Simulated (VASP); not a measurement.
# PbO2 (fluorite type) (Fm-3m) in VASP: notebook

Runs on PbO2 (fluorite type). Level: PBE. Tasks: electric field gradients, single point.

Program: VASP 6.6.1. These are calculated values, not measurements. Logs are shortened: lines on timing, memory, paths and dates and some standing lists are left out, and cuts for length are marked.

## Step 1: The cell of the first run

It takes space group Fm-3m (No. 225, cubic). Conventional cell: a = 5.408 Å, b = 5.408 Å, c = 5.408 Å, α = 90.00°, β = 90.00°, γ = 90.00°. Within 3.1 Å of Pb (site symmetry m-3m) lie 8 O at 2.34 Å. Within 3.1 Å of O (site symmetry -43m) lie 4 Pb at 2.34 Å and 6 O at 2.70 Å.

## Step 2: Electric field gradients, PBE

INCAR

```
SYSTEM = PbO2
PREC = Accurate
ENCUT = 520
EDIFF = 1E-8
ISMEAR = -1
SIGMA = 0.08
LREAL = .FALSE.
LASPH = .TRUE.
NELM = 100
ALGO = Normal
ISIF = 2
LWAVE = .FALSE.
LCHARG = .FALSE.
GGA = PE
LEFG = .TRUE.
NBANDS = 20
```

KPOINTS

```
Automatic mesh
0
G
  11 11 11
  0 0 0
```

POSCAR

```
PbO2
1.0
    0.0000000000      2.7038654325      2.7038654325
    2.7038654325      0.0000000000      2.7038654325
    2.7038654325      2.7038654325      0.0000000000
Pb O
1 2
Direct
    0.0000000000      0.0000000000      0.0000000000
    0.2500000000      0.2500000000      0.2500000000
    0.7500000000      0.7500000000      0.7500000000
```

Potentials or basis: VASP PAW PBE potentials, release 64 (Pb_d, O).

Launch:

```bash
cat potpaw_PBE.64/Pb_d/POTCAR potpaw_PBE.64/O/POTCAR > POTCAR
mpirun -np 1 vasp_std > vasp.out
```

OUTCAR:

```text
SYSTEM = PbO2
   PREC = Accurate
   ENCUT = 520
   EDIFF = 1E-8
   ISMEAR = -1
   LREAL = .FALSE.
   LASPH = .TRUE.
   NELM = 100
   ISIF = 2
   GGA = PE

 ion  position               nearest neighbor table
   1  0.000  0.000  0.000-   3 2.34   3 2.34   3 2.34   2 2.34   3 2.34   2 2.34   2 2.34   2 2.34

   2  0.250  0.250  0.250-   1 2.34   1 2.34   1 2.34   1 2.34
   3  0.750  0.750  0.750-   1 2.34   1 2.34   1 2.34   1 2.34

  LATTYP: Found a face centered cubic cell.
 ALAT       =     5.4077308650

  Lattice vectors:

 A1 = (   0.0000000000,   2.7038654325,   2.7038654325)
 A2 = (   2.7038654325,   0.0000000000,   2.7038654325)
 A3 = (   2.7038654325,   2.7038654325,   0.0000000000)

Analysis of symmetry for initial positions (statically):
=====================================================================
 Subroutine PRICEL returns:
 Original cell was already a primitive cell.

 Routine SETGRP: Setting up the symmetry group for a
 face centered cubic supercell.

 Subroutine GETGRP returns: Found 48 space group operations
 (whereof 48 operations were pure point group operations)
 out of a pool of 48 trial point group operations.

The static configuration has the point symmetry O_h .

Analysis of symmetry for dynamics (positions and initial velocities):
=====================================================================
 Subroutine PRICEL returns:
 Original cell was already a primitive cell.

 Routine SETGRP: Setting up the symmetry group for a
 face centered cubic supercell.

 Subroutine GETGRP returns: Found 48 space group operations
 (whereof 48 operations were pure point group operations)
 out of a pool of 48 trial point group operations.

The dynamic configuration has the point symmetry O_h .

 Subroutine INISYM returns: Found 48 space group operations
 (whereof 48 operations are pure point group operations),
 and found     1 'primitive' translations

----------------------------------------------------------------------------------------

                                     Primitive cell

  volume of cell :      39.5353

  direct lattice vectors                    reciprocal lattice vectors
     0.000000000  2.703865433  2.703865433    -0.184920445  0.184920445  0.184920445
     2.703865433  0.000000000  2.703865433     0.184920445 -0.184920445  0.184920445
     2.703865433  2.703865433  0.000000000     0.184920445  0.184920445 -0.184920445

  length of vectors
     3.823843165  3.823843165  3.823843165     0.320291607  0.320291607  0.320291607

  position of ions in fractional coordinates (direct lattice)
     0.000000000  0.000000000  0.000000000
     0.250000000  0.250000000  0.250000000
     0.750000000  0.750000000  0.750000000

  ion indices of the primitive-cell ions
   primitive index   ion index
                 1           1
                 2           2
                 3           3

----------------------------------------------------------------------------------------

 KPOINTS: Automatic mesh

Automatic generation of k-mesh.
 Grid dimensions read from file:
 generate k-points for:   11   11   11

 Generating k-lattice:

  Cartesian coordinates                     Fractional coordinates (reciprocal lattice)
    -0.016810950  0.016810950  0.016810950     0.090909091  0.000000000  0.000000000
     0.016810950 -0.016810950  0.016810950     0.000000000  0.090909091  0.000000000
     0.016810950  0.016810950 -0.016810950     0.000000000  0.000000000  0.090909091

  Length of vectors
     0.029117419  0.029117419  0.029117419

  Shift w.r.t. Gamma in fractional coordinates (k-lattice)
     0.000000000  0.000000000  0.000000000

 Subroutine IBZKPT returns following result:
 ===========================================

 Found     56 irreducible k-points:

 Following reciprocal coordinates:
            Coordinates               Weight
  0.000000  0.000000  0.000000      1.000000
  0.090909  0.000000  0.000000      8.000000
  0.181818  0.000000  0.000000      8.000000
  0.272727  0.000000  0.000000      8.000000
  0.363636  0.000000  0.000000      8.000000
  0.454545  0.000000  0.000000      8.000000
[... 16 lines left out ...]
 -0.272727  0.181818  0.000000     24.000000
 -0.181818  0.181818  0.000000     12.000000
 [... further k-points ...]
   k-points           NKPTS =     56   k-points in BZ     NKDIM =     56   number of bands    NBANDS=     20
   number of dos      NEDOS =    301   number of ions     NIONS =      3
   total plane-waves  NPLWV =  21952
   dimension x,y,z NGX =    28 NGY =   28 NGZ =   28
   dimension x,y,z NGXF=    56 NGYF=   56 NGZF=   56
   ions per type =               1   2
   NGX,Y,Z   is equivalent  to a cutoff of  12.17, 12.17, 12.17 a.u.
   NGXF,Y,Z  is equivalent  to a cutoff of  24.35, 24.35, 24.35 a.u.
 SYSTEM =  PbO2
   PREC   = accura    normal or accurate (medium, high low for compatibility)
   ISTART =      0    job   : 0-new  1-cont  2-samecut
   ICHARG =      2    charge: 1-file 2-atom 10-const
   ISPIN  =      1    spin polarized calculation?
   LNONCOLLINEAR =      F non collinear calculations
   LSORBIT =      F    spin-orbit coupling
   LASPH  =      T    aspherical Exc in radial PAW
   ENCUT  =  520.0 eV  38.22 Ry    6.18 a.u.   7.11  7.11  7.11*2*pi/ulx,y,z
   NELM   =    100;   NELMIN=  2; NELMDL= -5     # of ELM steps
   EDIFF  = 0.1E-07   stopping-criterion for ELM
   LREAL  =      F    real-space projection
   EDIFFG = 0.1E-06   stopping-criterion for IOM
   NSW    =      0    number of steps for IOM
   IBRION =     -1    ionic relax: 0-MD 1-quasi-New 2-CG
   NFREE  =      0    steps in history (QN), initial steepest desc. (CG)
   ISIF   =      2    stress and relaxation
   ISYM   =      2    0-nonsym 1-usesym 2-fastsym
   POTIM  = 0.5000    time-step for ionic-motion
   TEBEG  =    0.0;   TEEND  =   0.0 temperature during run
   PSTRESS=    0.0 pullay stress
   NELECT =      26.0000    total number of electrons
   NUPDOWN=      -1.0000    fix difference up-down
   EMIN   =  10.00;   EMAX   =-10.00  energy-range for DOS
   EFERMI =   0.00;   METHOD = LEGACY
   ISMEAR =    -1;   SIGMA  =   0.08  broadening in eV -4-tet -1-fermi 0-gaus
   EFERMI_NEDOS =   21; number of points for ismear=-14 and -15
   IALGO  =     38    algorithm
   IMIX   =      4    mixing-type and parameters
     AMIX     =   0.40;   BMIX     =  1.00
     AMIX_MAG =   1.60;   BMIX_MAG =  1.00
  volume/ion in A,a.u.               =      13.18        88.93
  Fermi-wavevector in a.u.,A,eV,Ry     =   1.423653  2.690314 27.576131  2.026788
  Thomas-Fermi vector in A             =   2.544228
   LORBIT       =      0    0 simple, 1 ext, 2 COOP (PROOUT), +10 PAW based schemes
   GGA     = PE    functional components
   LHFCALC =     F    Hartree Fock is set to
   AEXX    =    0.0000 exact exchange contribution
   IVDW    =     0    specifies the selected vdW correction
   LEPSILON=     F    determine dielectric tensor
   LRPA    =     F    only Hartree local field effects (RPA)
 non-spin polarized calculation
  energy-cutoff  :      520.00
  volume of cell :       39.54
 maximum number of plane-waves:      1074
   NGX = 15   NGY = 15   NGZ = 15

 number of electron      25.9999988 magnetization

 Free energy of the ion-electron system (eV)
  ---------------------------------------------------
  ext. energy  EPLUGINS =         0.00000000
  ---------------------------------------------------
  free energy    TOTEN  =       -15.61710786 eV

  energy without entropy =      -15.60648928  energy(sigma->0) =      -15.61179857

 E-fermi :   5.6951     XC(G=0): -11.1325

 val. band max:        5.5685762162   @ k =  -0.2727   0.4545   0.1818
 cond. band min:       5.7536464883   @ k =  -0.0909   0.0909   0.0000
 fundamental gap:      0.1850702721
 Fermi energy:         5.6951482382

 k-point     1 :       0.0000    0.0000    0.0000
  band No.  band energies     occupation
      1     -12.8813      2.00000
      2     -10.0857      2.00000
      3     -10.0762      2.00000
      4     -10.0762      2.00000
      5     -10.0762      2.00000
      6      -9.8464      2.00000
[... 12 lines left out ...]
     19      21.1771      0.00000
     20      21.1771      0.00000
[... 507 lines left out ...]
 k-point    24 :      -0.1818    0.1818    0.0000
  band No.  band energies     occupation
      1     -12.3107      2.00000
      2     -11.4435      2.00000
      3      -9.9964      2.00000
      4      -9.9234      2.00000
      5      -9.8651      2.00000
      6      -9.7784      2.00000
[... 12 lines left out ...]
     19      20.5319      0.00000
     20      22.4167      0.00000

 [... further k-points ...]
[... 5 lines left out ...]
  --------------------------------------------------------------------------------------
  -------------------------------------------------------------------------------------
  Total        0.0524468      0.0524468      0.0524468      0.0000000      0.0000000      0.0000000
  in kB        2.1254172      2.1254172      2.1254172      0.0000000      0.0000000      0.0000000
  external PRESSURE =       2.1254172 kB  Pullay stress =       0.0000000 kB

 VOLUME and BASIS-vectors are now :
 -----------------------------------------------------------------------------
  energy-cutoff  :      520.00
  volume of cell :       39.54
      direct lattice vectors                 reciprocal lattice vectors
     0.000000000  2.703865433  2.703865433    -0.184920445  0.184920445  0.184920445
     2.703865433  0.000000000  2.703865433     0.184920445 -0.184920445  0.184920445
     2.703865433  2.703865433  0.000000000     0.184920445  0.184920445 -0.184920445

 POSITION                                       TOTAL-FORCE (eV/Angst)
 -----------------------------------------------------------------------------------
      0.00000      0.00000      0.00000        -0.000000      0.000000     -0.000000
      1.35193      1.35193      1.35193         0.000000      0.000000     -0.000000
      4.05580      4.05580      4.05580        -0.000000     -0.000000      0.000000
 -----------------------------------------------------------------------------------
    total drift:                                0.000000     -0.000000      0.000000

  FREE ENERGIE OF THE ION-ELECTRON SYSTEM (eV)
  ---------------------------------------------------
  free  energy   TOTEN  =       -15.6171078628 eV

  energy  without entropy=      -15.6064892833  energy(sigma->0) =      -15.61179857

 Electric field gradients (V/A^2)
---------------------------------------------------------------------
 ion       V_xx      V_yy      V_zz      V_xy      V_xz      V_yz
---------------------------------------------------------------------
   1       0.000     0.000    -0.000     0.001     0.001     0.001
   2      -0.000    -0.000     0.000     0.004     0.004     0.004
   3      -0.000    -0.000     0.000     0.004     0.004     0.004
---------------------------------------------------------------------

 Electric field gradients after diagonalization (V/A^2)
 (convention: |V_zz| > |V_xx| > |V_yy|)
----------------------------------------------------------------------
 ion       V_xx      V_yy      V_zz     asymmetry (V_yy - V_xx)/ V_zz
----------------------------------------------------------------------
   1      -0.001    -0.001     0.002       0.000
   2      -0.004    -0.004     0.007       0.000
   3      -0.004    -0.004     0.007       0.000
----------------------------------------------------------------------

           NMR quadrupolar parameters

 Cq : quadrupolar parameter    Cq=e*Q*V_zz/h
 eta: asymmetry parameters     (V_yy - V_xx)/ V_zz
 Q  : nuclear electric quadrupole moment in mb (millibarn)
----------------------------------------------------------------------
 ion       Cq(MHz)       eta       Q (mb)
----------------------------------------------------------------------
   1       0.000       0.000       1.000
   2       0.000       0.000       1.000
   3       0.000       0.000       1.000
----------------------------------------------------------------------
```

It took 59 s on 1 thread of Intel Xeon 8259CL, shared host; peak memory 0.18 GiB.

Results:

```
Free energy                             : -15.6171 eV
Pressure                                : 0.2 GPa
Band gap on the k mesh                  : zero (bands 13 and 14 overlap by 1.16 eV)
Largest electric field gradient by atom : zero within the noise of the run
```

Levels at points of the mesh, in eV from the Fermi level:
| k point | band 9 | band 10 | band 11 | band 12 | band 13 | band 14 | band 15 | band 16 | band 17 | band 18 |
| --- | --- | --- | --- | --- | --- | --- | --- | --- | --- | --- |
| (0.00, 0.00, 0.00) | -2.05 | -2.05 | -2.05 | -1.29 | -1.29 | -1.29 | 6.90 | 6.90 | 6.90 | 11.68 |

Caveat: spin-orbit coupling is left out, which moves the levels of the heavy elements.

## Step 3: Single point, PBE

POSCAR is that of step 2.

INCAR.step1

```
SYSTEM = PbO2
PREC = Accurate
ENCUT = 520
EDIFF = 1E-6
ISMEAR = -1
SIGMA = 0.08
LREAL = .FALSE.
LASPH = .TRUE.
NELM = 100
ALGO = Normal
ISIF = 2
LWAVE = .FALSE.
LCHARG = .TRUE.
GGA = PE
NBANDS = 20
```

KPOINTS.step1

```
Automatic mesh
0
G
  11 11 11
  0 0 0
```

INCAR.step2

```
SYSTEM = PbO2
PREC = Accurate
ENCUT = 520
EDIFF = 1E-6
ISMEAR = -5
SIGMA = 0.08
LREAL = .FALSE.
LASPH = .TRUE.
NELM = 100
ALGO = Normal
ISIF = 2
LWAVE = .FALSE.
LCHARG = .FALSE.
GGA = PE
LORBIT = 11
NEDOS = 2001
ICHARG = 11
```

KPOINTS.step2

```
Automatic mesh
0
G
  17 17 17
  0 0 0
```

Potentials or basis: VASP PAW PBE potentials, release 64 (Pb_d, O).

Launch:

```bash
cat potpaw_PBE.64/Pb_d/POTCAR potpaw_PBE.64/O/POTCAR > POTCAR
cp INCAR.step1 INCAR
cp KPOINTS.step1 KPOINTS
mpirun -np 1 vasp_std > vasp.out
cp INCAR.step2 INCAR
cp KPOINTS.step2 KPOINTS
mpirun -np 1 vasp_std > vasp.out
```

Run time: 2.1 min. Hardware: 1 thread of Intel Xeon 8259CL, shared host; peak memory 0.23 GiB.

Results (log left out):

* Valence electrons inside the program's atomic spheres: Pb 11.69; O 4.94

Levels at points of the mesh, in eV from the Fermi level:
```csv
k point,band 9,band 10,band 11,band 12,band 13,band 14,band 15,band 16,band 17
"(0.00, 0.00, 0.00)",-1.91,-1.91,-1.91,-1.15,-1.15,-1.15,7.03,7.03,7.03
```

Caveat: spin-orbit coupling is left out, which moves the levels of the heavy elements; tetrahedron occupations give inexact forces and stress in metals.
